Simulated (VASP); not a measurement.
Crystal: ZrSn3O8.

```
CELL_PARAMETERS angstrom
3.45193 -3.45193 0.00000
3.45193 3.45193 0.00000
0.00000 0.00000 6.57246
ATOMIC_POSITIONS crystal
Sn 0.50000 0.50000 0.25000
Sn 0.00000 0.00000 0.00000
Sn 0.50000 0.50000 0.75000
O 0.19403 0.19403 0.25000
O 0.80597 0.80597 0.25000
O 0.69403 0.30597 0.00000
O 0.30597 0.69403 0.00000
O 0.19403 0.19403 0.75000
O 0.80597 0.80597 0.75000
O 0.69403 0.30597 0.50000
O 0.30597 0.69403 0.50000
Zr 0.00000 0.00000 0.50000
```

* Program: VASP 6.6.1
* Task: relaxation of cell and atoms
* Functional: PBE
* Potentials or basis: VASP PAW PBE potentials, release 64 (Sn_d, O, Zr_sv)
* Cutoff: 600 eV
* k mesh: 6 × 6 × 4
* Occupations: fermi-dirac, width 0.02 eV
* Spin: no spin polarisation

At the start: pressure -4.1 GPa; volume 13.05 Å³/atom.

Task: How do energy, volume and symmetry change on relaxing?

Result: Over 9 steps the energy falls by 4.7 meV/atom and the volume is 12.75 Å³/atom (-2.3 %); space group Cmmm (No. 65, to 0.1 Å) before and after.

Step by step:
| step | energy change (eV) | largest force (eV/Å) | pressure (GPa) | volume (Å³) |
| --- | --- | --- | --- | --- |
| 1 | 0.0000 | 0.3060 | -4.07 | 156.63 |
| 2 | 0.0132 | 0.2408 | 5.31 | 149.24 |
| 3 | -0.0533 | 0.1418 | 0.12 | 153.07 |
| 4 | -0.0560 | 0.0502 | -0.05 | 153.10 |
| 5 | -0.0560 | 0.0417 | -0.04 | 153.09 |
| 6 | -0.0562 | 0.0224 | 0.02 | 153.04 |
| 7 | -0.0562 | 0.0128 | 0.00 | 153.04 |
| 8 | -0.0563 | 0.0052 | 0.00 | 153.04 |
| 9 | -0.0563 | 0.0027 | 0.01 | 153.04 |

Final structure:
```
CELL_PARAMETERS angstrom
3.42230 -3.43804 0.00000
3.42230 3.43804 0.00000
0.00000 0.00000 6.50362
ATOMIC_POSITIONS crystal
Sn 0.50000 0.50000 0.24908
Sn 0.00000 0.00000 0.00000
Sn 0.50000 0.50000 0.75092
O 0.19463 0.19463 0.24893
O 0.80537 0.80537 0.24893
O 0.69483 0.30517 0.00000
O 0.30517 0.69483 0.00000
O 0.19463 0.19463 0.75107
O 0.80537 0.80537 0.75107
O 0.69258 0.30742 0.50000
O 0.30742 0.69258 0.50000
Zr 0.00000 0.00000 0.50000
```

Run time: the PBE cell relaxation behind this (12 atoms in its input) took 10 min of wall time on 4 MPI ranks of Intel Xeon Platinum 8488C (Sapphire Rapids). The command was `mpirun -np 4 vasp_std > vasp.out`. The host was shared with other jobs.
